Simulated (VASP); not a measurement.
# V (Fm-3m) in VASP: further runs, part 2 of 2

VASP 6.6.1. The steps go on from the part before.

## (3) Electric field gradients, PBE, collinear spin, ferromagnetic start (14.29 Å³/atom)

This run uses another cell than the first one, of 14.29 Å³/atom.

The input, INCAR:

```
PREC     = Accurate       # precision mode
ENCUT    = 520            # plane-wave cutoff, eV
EDIFF    = 1E-8           # SCF threshold, eV
ISMEAR   = -1             # smearing method
SIGMA    = 0.05           # smearing width, eV
LREAL    = F              # projectors in reciprocal space
LASPH    = T              # aspherical terms in the spheres
NELM     = 150            # most SCF steps
ALGO     = Normal         # electronic algorithm
ISIF     = 2              # what is computed and relaxed
LWAVE    = F              # write WAVECAR
LCHARG   = F              # write CHGCAR
ISPIN    = 2              # spin polarisation
MAGMOM   = 1.5            # initial moments
LORBIT   = 11             # projections on sites
LMAXMIX  = 4              # l up to which the mixer works
GGA      = PE             # functional
LEFG     = T            
NBANDS   = 16             # bands
```

The input, KPOINTS:

```
regular mesh
0
Gamma
  16 16 16
```

The input, POSCAR:

```
V
1.0
    0.0000000000      1.9260710962      1.9260710962
    1.9260710962      0.0000000000      1.9260710962
    1.9260710962      1.9260710962      0.0000000000
V
1
Direct
    0.0000000000      0.0000000000      0.0000000000
```

Potentials or basis: VASP PAW PBE potentials, release 64 (V_sv).

Command:

```bash
cat potpaw_PBE.64/V_sv/POTCAR > POTCAR
mpirun -np 1 vasp_std > vasp.out
```

OUTCAR:

```text
PREC = Accurate
   ENCUT = 520
   EDIFF = 1E-8
   ISMEAR = -1
   LREAL = F
   LASPH = T
   NELM = 150
   ISIF = 2
   ISPIN = 2
   LORBIT = 11
   GGA = PE

 ion  position               nearest neighbor table
   1  0.000  0.000  0.000-

  LATTYP: Found a face centered cubic cell.
 ALAT       =     3.8521421924

  Lattice vectors:

 A1 = (   0.0000000000,   1.9260710962,   1.9260710962)
 A2 = (   1.9260710962,   0.0000000000,   1.9260710962)
 A3 = (   1.9260710962,   1.9260710962,   0.0000000000)

Analysis of symmetry for initial positions (statically):
[... 1145 lines left out ...]
---------------------------------------------------------------------
 ion       V_xx      V_yy      V_zz      V_xy      V_xz      V_yz
---------------------------------------------------------------------
   1      -0.000     0.000    -0.000     0.001     0.001     0.001
---------------------------------------------------------------------

 Electric field gradients after diagonalization (V/A^2)
 (convention: |V_zz| > |V_xx| > |V_yy|)
----------------------------------------------------------------------
 ion       V_xx      V_yy      V_zz     asymmetry (V_yy - V_xx)/ V_zz
----------------------------------------------------------------------
   1      -0.001    -0.001     0.003       0.000
----------------------------------------------------------------------

           NMR quadrupolar parameters

 Cq : quadrupolar parameter    Cq=e*Q*V_zz/h
 eta: asymmetry parameters     (V_yy - V_xx)/ V_zz
 Q  : nuclear electric quadrupole moment in mb (millibarn)
----------------------------------------------------------------------
 ion       Cq(MHz)       eta       Q (mb)
----------------------------------------------------------------------
   1       0.000       0.000       1.000
----------------------------------------------------------------------

 total charge

# of ion       s       p       d       tot
------------------------------------------
    1        2.333   6.216   2.996  11.545

 magnetization (x)

# of ion       s       p       d       tot
------------------------------------------
    1       -0.000  -0.000  -0.000  -0.000
```

OSZICAR:

```text
N       E                     dE             d eps       ncg     rms          rms(c)
DAV:   1     0.929325592263E+02    0.92933E+02   -0.64863E+03  9368   0.882E+02
DAV:   2    -0.837852229231E+01   -0.10131E+03   -0.97245E+02 10240   0.269E+02
DAV:   3    -0.990682748395E+01   -0.15283E+01   -0.15267E+01 10520   0.360E+01
DAV:   4    -0.991309078673E+01   -0.62633E-02   -0.62632E-02 11208   0.243E+00
DAV:   5    -0.991314866749E+01   -0.57881E-04   -0.57880E-04 10896   0.218E-01    0.175E+01
DAV:   6    -0.875472895374E+01    0.11584E+01   -0.18598E+00  9456   0.219E+01    0.197E+00
DAV:   7    -0.875442646713E+01    0.30249E-03   -0.52561E-02 10464   0.256E+00    0.159E+00
DAV:   8    -0.875351769815E+01    0.90877E-03   -0.59073E-03  9952   0.871E-01    0.879E-01
DAV:   9    -0.875088312650E+01    0.26346E-02   -0.19611E-03 11072   0.509E-01    0.208E-01
DAV:  10    -0.875135107588E+01   -0.46795E-03   -0.57918E-04 10032   0.249E-01    0.310E-02
DAV:  11    -0.875136704636E+01   -0.15970E-04   -0.12338E-05 10400   0.389E-02    0.172E-02
DAV:  12    -0.875136834027E+01   -0.12939E-05   -0.42036E-06 10032   0.230E-02    0.382E-03
DAV:  13    -0.875136848490E+01   -0.14462E-06   -0.35617E-07 10136   0.547E-03    0.247E-03
DAV:  14    -0.875136852625E+01   -0.41351E-07   -0.13924E-08 10696   0.106E-03    0.997E-04
DAV:  15    -0.875136852162E+01    0.46268E-08   -0.46520E-09  5368   0.750E-04
   1 F= -.87513685E+01 E0= -.87440098E+01  d E =-.147175E-01  mag=    -0.0000
```

Run time: 26 s. Hardware: 1 thread of Intel Xeon 6975P-C (Granite Rapids), shared host; peak memory 0.16 GiB.

Results:

```
Free energy                                           : -8.7514 eV
Pressure                                              : -4.4 GPa
Net moment                                            : 0.00 μB per cell
Largest electric field gradient by atom               : under 0.05 V/Å² on every atom
Valence electrons inside the program's atomic spheres : V 11.54
```

Caveat: the cell stands under tension; the moments typed at the start vanished in this run.

## (4) Electric field gradients, PBE, collinear spin, ferromagnetic start (14.29 Å³/atom)

This run uses another cell than the first one, of 14.29 Å³/atom.

The input, INCAR:

```
SYSTEM = V
ALGO = Normal
EDIFF = 1E-8
ENCUT = 520
GGA = PE
ISIF = 2
ISMEAR = -1
ISPIN = 2
LASPH = .True.
LCHARG = .False.
LEFG = .True.
LMAXMIX = 4
LORBIT = 11
LREAL = .False.
LWAVE = .False.
MAGMOM = 1.5
NBANDS = 16
NELM = 150
PREC = Accurate
SIGMA = 0.05
```

The input, KPOINTS:

```
k-points
0
Gamma
  16 16 16
  0 0 0
```

POSCAR is that of step 3.

Potentials or basis: VASP PAW PBE potentials, release 64 (V_sv).

Command:

```bash
cat potpaw_PBE.64/V_sv/POTCAR > POTCAR
mpirun -np 1 vasp_std > vasp.out
```

OUTCAR:

```text
SYSTEM = V
   EDIFF = 1E-8
   ENCUT = 520
   GGA = PE
   ISIF = 2
   ISMEAR = -1
   ISPIN = 2
   LASPH = .True.
   LORBIT = 11
   LREAL = .False.
   NELM = 150
   PREC = Accurate

 ion  position               nearest neighbor table
   1  0.000  0.000  0.000-

  LATTYP: Found a face centered cubic cell.
 ALAT       =     3.8521421924

  Lattice vectors:

 A1 = (   0.0000000000,   1.9260710962,   1.9260710962)
 A2 = (   1.9260710962,   0.0000000000,   1.9260710962)
[... 1145 lines left out ...]
  energy  without entropy=       -8.7366510114  energy(sigma->0) =       -8.74400977

 Electric field gradients (V/A^2)
---------------------------------------------------------------------
 ion       V_xx      V_yy      V_zz      V_xy      V_xz      V_yz
---------------------------------------------------------------------
   1      -0.000     0.000    -0.000     0.001     0.001     0.001
---------------------------------------------------------------------

 Electric field gradients after diagonalization (V/A^2)
 (convention: |V_zz| > |V_xx| > |V_yy|)
----------------------------------------------------------------------
 ion       V_xx      V_yy      V_zz     asymmetry (V_yy - V_xx)/ V_zz
----------------------------------------------------------------------
   1      -0.001    -0.001     0.003       0.000
----------------------------------------------------------------------

           NMR quadrupolar parameters

 Cq : quadrupolar parameter    Cq=e*Q*V_zz/h
 eta: asymmetry parameters     (V_yy - V_xx)/ V_zz
 Q  : nuclear electric quadrupole moment in mb (millibarn)
----------------------------------------------------------------------
 ion       Cq(MHz)       eta       Q (mb)
----------------------------------------------------------------------
   1       0.000       0.000       1.000
----------------------------------------------------------------------

 total charge

# of ion       s       p       d       tot
------------------------------------------
    1        2.333   6.216   2.996  11.545

 magnetization (x)

# of ion       s       p       d       tot
------------------------------------------
    1       -0.000  -0.000  -0.000  -0.000
```

OSZICAR:

```text
N       E                     dE             d eps       ncg     rms          rms(c)
DAV:   1     0.929325592263E+02    0.92933E+02   -0.64863E+03  9368   0.882E+02
DAV:   2    -0.837852229231E+01   -0.10131E+03   -0.97245E+02 10240   0.269E+02
DAV:   3    -0.990682748395E+01   -0.15283E+01   -0.15267E+01 10520   0.360E+01
DAV:   4    -0.991309078673E+01   -0.62633E-02   -0.62632E-02 11208   0.243E+00
DAV:   5    -0.991314866749E+01   -0.57881E-04   -0.57880E-04 10896   0.218E-01    0.175E+01
DAV:   6    -0.875472895374E+01    0.11584E+01   -0.18598E+00  9456   0.219E+01    0.197E+00
DAV:   7    -0.875442646713E+01    0.30249E-03   -0.52561E-02 10464   0.256E+00    0.159E+00
DAV:   8    -0.875351769815E+01    0.90877E-03   -0.59073E-03  9952   0.871E-01    0.879E-01
DAV:   9    -0.875088312650E+01    0.26346E-02   -0.19611E-03 11072   0.509E-01    0.208E-01
DAV:  10    -0.875135107588E+01   -0.46795E-03   -0.57918E-04 10032   0.249E-01    0.310E-02
DAV:  11    -0.875136704636E+01   -0.15970E-04   -0.12338E-05 10400   0.389E-02    0.172E-02
DAV:  12    -0.875136834027E+01   -0.12939E-05   -0.42036E-06 10032   0.230E-02    0.382E-03
DAV:  13    -0.875136848490E+01   -0.14462E-06   -0.35617E-07 10136   0.547E-03    0.247E-03
DAV:  14    -0.875136852625E+01   -0.41351E-07   -0.13924E-08 10696   0.106E-03    0.997E-04
DAV:  15    -0.875136852162E+01    0.46268E-08   -0.46520E-09  5368   0.750E-04
   1 F= -.87513685E+01 E0= -.87440098E+01  d E =-.147175E-01  mag=    -0.0000
```

stdout:

```text
POSCAR found type information on POSCAR V
 POSCAR found :  1 types and       1 ions
 scaLAPACK will be used
 LDA part: xc-table for (Slater+PW92), standard interpolation
 POSCAR, INCAR and KPOINTS ok, starting setup
 FFT: planning ... GRIDC
 FFT: planning ... GRID_SOFT
 FFT: planning ... GRID
 WAVECAR not read
 entering main loop
ion   1
```

Wall time 25 s (1 thread of Intel Xeon 6975P-C (Granite Rapids), shared host); peak memory 0.16 GiB.

What came out:

```
Free energy                                           : -8.7514 eV
Pressure                                              : -4.4 GPa
Net moment                                            : 0.00 μB per cell
Largest electric field gradient by atom               : under 0.05 V/Å² on every atom
Valence electrons inside the program's atomic spheres : V 11.54
```

Levels at points of the mesh, in eV from the Fermi level:
Spin up:
```tsv
k point	band 4	band 5	band 6	band 7	band 8	band 9
(0.00, 0.00, 0.00)	-37.50	-6.75	0.17	0.17	0.17	1.84
(0.50, 0.00, 0.00)	-37.59	-3.23	0.06	0.06	0.73	2.95
(0.50, 0.50, 0.00)	-37.76	-3.32	-2.50	2.94	3.24	3.24
```
Spin down:
| k point | band 4 | band 5 | band 6 | band 7 | band 8 | band 9 |
| --- | --- | --- | --- | --- | --- | --- |
| (0.00, 0.00, 0.00) | -37.50 | -6.75 | 0.17 | 0.17 | 0.17 | 1.84 |
| (0.50, 0.00, 0.00) | -37.59 | -3.23 | 0.06 | 0.06 | 0.73 | 2.95 |
| (0.50, 0.50, 0.00) | -37.76 | -3.32 | -2.50 | 2.94 | 3.24 | 3.24 |

Caveat: the cell stands under tension; the moments typed at the start vanished in this run.
